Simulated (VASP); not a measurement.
# CdS (P6_3/mmc) in VASP: relaxation of cell and atoms with PBE

Aim: the relaxation of cell and atoms of CdS with PBE.

All numbers are computed with VASP 6.6.1; they aren't measurements. Logs are shortened: lines on timing, memory, paths and dates and some standing lists are left out, and cuts for length are marked.

## Step 1: The cell of the first run

Symmetry: P6_3/mmc, No. 194, hexagonal system. The conventional cell has a = 3.636 Å, b = 3.636 Å, c = 5.926 Å, α = 90.00°, β = 90.00°, γ = 120.00°. Within 3.4 Å of Cd (site symmetry -3m) lie 6 S at 2.57 Å and 2 Cd at 2.96 Å. S (site symmetry -6m2) has 6 Cd at 2.57 Å within 3.4 Å.

## Step 2: Relaxation of cell and atoms, PBE

Contents of INCAR:

```
PREC = Accurate
ENCUT = 600
EDIFF = 1E-7
ISMEAR = -1
SIGMA = 0.02
LREAL = False
LASPH = True
NELM = 100
ALGO = Normal
ISIF = 3
LWAVE = False
LCHARG = False
GGA = PE
IBRION = 2
NSW = 80
EDIFFG = -0.005
```

Contents of KPOINTS:

```
regular mesh
0
Gamma
  12 12 4
```

Contents of POSCAR:

```
CdS
1.0
    3.6358161300      0.0000000000      0.0000000000
   -1.8179080650      3.1487091321      0.0000000000
    0.0000000000      0.0000000000      5.9263802919
Cd S
2 2
Direct
    0.0000000000      0.0000000000      0.0000000000
    0.0000000000      0.0000000000      0.5000000000
    0.3333333333      0.6666666667      0.2500000000
    0.6666666667      0.3333333333      0.7500000000
```

Potentials or basis: VASP PAW PBE potentials, release 64 (Cd, S).

On the command line:

```bash
$ cat potpaw_PBE.64/Cd/POTCAR potpaw_PBE.64/S/POTCAR > POTCAR
$ mpirun -np 1 vasp_std > vasp.out
```

OUTCAR:

```text
PREC = Accurate
   ENCUT = 600
   EDIFF = 1E-7
   ISMEAR = -1
   LREAL = False
   LASPH = True
   NELM = 100
   ISIF = 3
   GGA = PE
   IBRION = 2
   NSW = 80
   EDIFFG = -0.005

 ion  position               nearest neighbor table
   1  0.000  0.000  0.000-   3 2.57   4 2.57   4 2.57   3 2.57   4 2.57   3 2.57   2 2.96   2 2.96

   2  0.000  0.000  0.500-   3 2.57   4 2.57   4 2.57   3 2.57   4 2.57   3 2.57   1 2.96   1 2.96

   3  0.333  0.667  0.250-   1 2.57   2 2.57   1 2.57   2 2.57   1 2.57   2 2.57
   4  0.667  0.333  0.750-   1 2.57   2 2.57   1 2.57   2 2.57   1 2.57   2 2.57

  LATTYP: Found a hexagonal cell.
 ALAT       =     3.6358161300
 C/A-ratio  =     1.6300000000

  Lattice vectors:

 A1 = (   3.6358161300,   0.0000000000,   0.0000000000)
 A2 = (  -1.8179080650,   3.1487091321,   0.0000000000)
 A3 = (   0.0000000000,   0.0000000000,   5.9263802919)

Analysis of symmetry for initial positions (statically):
=====================================================================
 Subroutine PRICEL returns:
 Original cell was already a primitive cell.

 Routine SETGRP: Setting up the symmetry group for a
 hexagonal supercell.

 Subroutine GETGRP returns: Found 24 space group operations
 (whereof 12 operations were pure point group operations)
 out of a pool of 24 trial point group operations.

The static configuration has the point symmetry D_3d.
 The point group associated with its full space group is D_6h.

Analysis of symmetry for dynamics (positions and initial velocities):
=====================================================================
 Subroutine PRICEL returns:
 Original cell was already a primitive cell.

 Routine SETGRP: Setting up the symmetry group for a
 hexagonal supercell.

 Subroutine GETGRP returns: Found 24 space group operations
 (whereof 12 operations were pure point group operations)
 out of a pool of 24 trial point group operations.

The dynamic configuration has the point symmetry D_3d.
 The point group associated with its full space group is D_6h.

 Subroutine INISYM returns: Found 24 space group operations
 (whereof 12 operations are pure point group operations),
 and found     1 'primitive' translations

----------------------------------------------------------------------------------------

                                     Primitive cell

  volume of cell :      67.8460

  direct lattice vectors                    reciprocal lattice vectors
     3.635816130  0.000000000  0.000000000     0.275041411  0.158795233  0.000000000
    -1.817908065  3.148709132  0.000000000     0.000000000  0.317590466  0.000000000
     0.000000000  0.000000000  5.926380292     0.000000000  0.000000000  0.168737062

  length of vectors
     3.635816130  3.635816130  5.926380292     0.317590466  0.317590466  0.168737062

  position of ions in fractional coordinates (direct lattice)
     0.000000000  0.000000000  0.000000000
     0.000000000  0.000000000  0.500000000
     0.333333333  0.666666667  0.250000000
     0.666666667  0.333333333  0.750000000

  ion indices of the primitive-cell ions
   primitive index   ion index
                 1           1
                 2           2
                 3           3
                 4           4

----------------------------------------------------------------------------------------

 KPOINTS: regular mesh

Automatic generation of k-mesh.
 Grid dimensions read from file:
 generate k-points for:   12   12    4

 Generating k-lattice:

  Cartesian coordinates                     Fractional coordinates (reciprocal lattice)
     0.022920118  0.013232936  0.000000000     0.083333333  0.000000000  0.000000000
     0.000000000  0.026465872  0.000000000     0.000000000  0.083333333  0.000000000
     0.000000000  0.000000000  0.042184266     0.000000000  0.000000000  0.250000000

  Length of vectors
     0.026465872  0.026465872  0.042184266

  Shift w.r.t. Gamma in fractional coordinates (k-lattice)
     0.000000000  0.000000000  0.000000000

 Subroutine IBZKPT returns following result:
 ===========================================

 Found     57 irreducible k-points:

 Following reciprocal coordinates:
            Coordinates               Weight
  0.000000  0.000000  0.000000      1.000000
  0.083333  0.000000  0.000000      6.000000
  0.166667  0.000000  0.000000      6.000000
  0.250000  0.000000  0.000000      6.000000
  0.333333  0.000000  0.000000      6.000000
  0.416667  0.000000  0.000000      6.000000
[... 16 lines left out ...]
  0.250000  0.000000  0.250000     12.000000
  0.333333  0.000000  0.250000     12.000000
 [... further k-points ...]
   k-points           NKPTS =     57   k-points in BZ     NKDIM =     57   number of bands    NBANDS=     22
   number of dos      NEDOS =    301   number of ions     NIONS =      4
   total plane-waves  NPLWV =  43200
   dimension x,y,z NGX =    30 NGY =   30 NGZ =   48
   dimension x,y,z NGXF=    60 NGYF=   60 NGZF=   96
   ions per type =               2   2
   NGX,Y,Z   is equivalent  to a cutoff of  13.72, 13.72, 13.46 a.u.
   NGXF,Y,Z  is equivalent  to a cutoff of  27.43, 27.43, 26.93 a.u.
 SYSTEM =  unknown system
   PREC   = accura    normal or accurate (medium, high low for compatibility)
   ISTART =      0    job   : 0-new  1-cont  2-samecut
   ICHARG =      2    charge: 1-file 2-atom 10-const
   ISPIN  =      1    spin polarized calculation?
   LNONCOLLINEAR =      F non collinear calculations
   LSORBIT =      F    spin-orbit coupling
   LASPH  =      T    aspherical Exc in radial PAW
   ENCUT  =  600.0 eV  44.10 Ry    6.64 a.u.   7.26  7.26 11.84*2*pi/ulx,y,z
   NELM   =    100;   NELMIN=  2; NELMDL= -5     # of ELM steps
   EDIFF  = 0.1E-06   stopping-criterion for ELM
   LREAL  =      F    real-space projection
   EDIFFG = -.5E-02   stopping-criterion for IOM
   NSW    =     80    number of steps for IOM
   IBRION =      2    ionic relax: 0-MD 1-quasi-New 2-CG
   NFREE  =      1    steps in history (QN), initial steepest desc. (CG)
   ISIF   =      3    stress and relaxation
   ISYM   =      2    0-nonsym 1-usesym 2-fastsym
   POTIM  = 0.5000    time-step for ionic-motion
   TEBEG  =    0.0;   TEEND  =   0.0 temperature during run
   PSTRESS=    0.0 pullay stress
   NELECT =      36.0000    total number of electrons
   NUPDOWN=      -1.0000    fix difference up-down
   EMIN   =  10.00;   EMAX   =-10.00  energy-range for DOS
   EFERMI =   0.00;   METHOD = LEGACY
   ISMEAR =    -1;   SIGMA  =   0.02  broadening in eV -4-tet -1-fermi 0-gaus
   EFERMI_NEDOS =   21; number of points for ismear=-14 and -15
   IALGO  =     38    algorithm
   IMIX   =      4    mixing-type and parameters
     AMIX     =   0.40;   BMIX     =  1.00
     AMIX_MAG =   1.60;   BMIX_MAG =  1.00
  volume/ion in A,a.u.               =      16.96       114.46
  Fermi-wavevector in a.u.,A,eV,Ry     =   1.325361  2.504570 23.899763  1.756583
  Thomas-Fermi vector in A             =   2.454828
   LORBIT       =      0    0 simple, 1 ext, 2 COOP (PROOUT), +10 PAW based schemes
   GGA     = PE    functional components
   LHFCALC =     F    Hartree Fock is set to
   AEXX    =    0.0000 exact exchange contribution
   IVDW    =     0    specifies the selected vdW correction
   LEPSILON=     F    determine dielectric tensor
   LRPA    =     F    only Hartree local field effects (RPA)
 conjugate gradient relaxation of ions
 non-spin polarized calculation
  energy-cutoff  :      600.00
  volume of cell :       67.85
 maximum number of plane-waves:      2297
 NGX is ok and might be reduce to    30

--------------------------------------- Ionic step        1  -------------------------------------------

 number of electron      36.0000008 magnetization

 Free energy of the ion-electron system (eV)
  ---------------------------------------------------
  ext. energy  EPLUGINS =         0.00000000
  ---------------------------------------------------
  free energy    TOTEN  =       -10.41220506 eV

  energy without entropy =      -10.41220506  energy(sigma->0) =      -10.41220506

 E-fermi :   5.4327     XC(G=0): -11.3318

 val. band max:        5.0181775536   @ k =   0.5000   0.0000   0.0000
 cond. band min:       6.0849073125   @ k =   0.3333   0.3333   0.0000
 fundamental gap:      1.0667297589
 Fermi energy:         5.4326615245

 k-point     1 :       0.0000    0.0000    0.0000
  band No.  band energies     occupation
      1      -9.3700      2.00000
      2      -7.6732      2.00000
      3      -3.9533      2.00000
      4      -3.9005      2.00000
      5      -3.9005      2.00000
      6      -3.6487      2.00000
[... 1307 lines left out ...]
  FREE ENERGIE OF THE ION-ELECTRON SYSTEM (eV)
  ---------------------------------------------------
  free  energy   TOTEN  =       -11.5838796370 eV

  energy  without entropy=      -11.5838796184  energy(sigma->0) =      -11.58387963

[... ionic steps 4 to 8 ...]

--------------------------------------- Ionic step        9  -------------------------------------------

 number of electron      35.9999987 magnetization

------------------------ aborting loop because EDIFF is reached ----------------------------------------

  FORCE on cell =-STRESS in cart. coord.  units (eV):
  Direction    XX          YY          ZZ          XY          YZ          ZX
  --------------------------------------------------------------------------------------
  -------------------------------------------------------------------------------------
  Total        0.0147808      0.0147808     -0.0220833      0.0000000     -0.0000000      0.0000000
  in kB        0.2794130      0.2794130     -0.4174590      0.0000000     -0.0000000      0.0000000
  external PRESSURE =       0.0471224 kB  Pullay stress =       0.0000000 kB
[... 61 lines left out ...]
  energy  without entropy=      -11.5853964380  energy(sigma->0) =      -11.58539645

--------------------------------------- Ionic step       11  -------------------------------------------

 number of electron      35.9999987 magnetization

 Free energy of the ion-electron system (eV)
  ---------------------------------------------------
  ext. energy  EPLUGINS =         0.00000000
  ---------------------------------------------------
  free energy    TOTEN  =       -11.58540552 eV

  energy without entropy =      -11.58540550  energy(sigma->0) =      -11.58540551

 E-fermi :   2.8964     XC(G=0): -10.2024

 val. band max:        2.6076282104   @ k =   0.0000   0.0000   0.0000
 cond. band min:       3.1267531708   @ k =   0.0000   0.0000   0.0000
 fundamental gap:      0.5191249604
 Fermi energy:         2.8964118343

 k-point     1 :       0.0000    0.0000    0.0000
  band No.  band energies     occupation
      1     -10.0142      2.00000
      2      -9.0036      2.00000
      3      -5.3980      2.00000
      4      -5.3353      2.00000
      5      -5.3353      2.00000
      6      -5.0271      2.00000
[... 622 lines left out ...]
  FREE ENERGIE OF THE ION-ELECTRON SYSTEM (eV)
  ---------------------------------------------------
  free  energy   TOTEN  =       -11.5854055179 eV

  energy  without entropy=      -11.5854054982  energy(sigma->0) =      -11.58540551

 reached required accuracy - stopping structural energy minimisation
```

It took 6.9 min on 1 thread of Intel Xeon Platinum 8488C (Sapphire Rapids), shared host; peak memory 0.26 GiB.

Results:

| Property | Result |
| --- | --- |
| Free energy | -11.5854 eV |
| Relaxed volume | 21.19 Å³/atom |
| Relaxed cell | a = 3.884 Å, b = 3.884 Å, c = 6.490 Å, α = 90.00°, β = 90.00°, γ = 120.00° |
| Space group after relaxing (to 0.1 Å) | P6_3/mmc (No. 194) |
| Energy gained by relaxing | 293.3 meV/atom |
| Ionic steps | 11 |
| Pressure after relaxing | 0.0 GPa |
| Band gap on the k mesh | 0.52 eV |

The path:
| step | energy change (eV) | largest force (eV/Å) | pressure (GPa) | volume (Å³) |
| --- | --- | --- | --- | --- |
| 1 | 0.0000 | 0.0000 | 27.12 | 67.85 |
| 2 | -0.7255 | 0.0000 | -7.99 | 100.10 |
| 3 | -1.1717 | 0.0000 | -0.07 | 84.92 |
| 4 | -1.1714 | 0.0000 | 0.24 | 84.55 |
| 5 | -1.1725 | 0.0000 | 0.24 | 84.51 |
| 6 | -1.1728 | 0.0000 | 0.25 | 84.49 |
| 7 | -1.1730 | 0.0000 | 0.26 | 84.45 |
| 8 | -1.1731 | 0.0000 | -0.16 | 84.95 |
| 9 | -1.1732 | 0.0000 | 0.00 | 84.75 |
| 10 | -1.1732 | 0.0000 | 0.00 | 84.76 |
| 11 | -1.1732 | 0.0000 | 0.00 | 84.76 |

Final structure:
```
Cd S
1.0
     3.88353    0.00000    0.00000
    -1.94176    3.36323    0.00000
     0.00000    0.00000    6.48973
Cd S
2 2
Direct
  0.00000 0.00000 0.00000
  0.00000 0.00000 0.50000
  0.33333 0.66667 0.25000
  0.66667 0.33333 0.75000
```

Caveat: the volume moved by over 15 % at a fixed basis, so the end points are rough; semilocal functionals underestimate gaps, and a narrow one can read as zero.
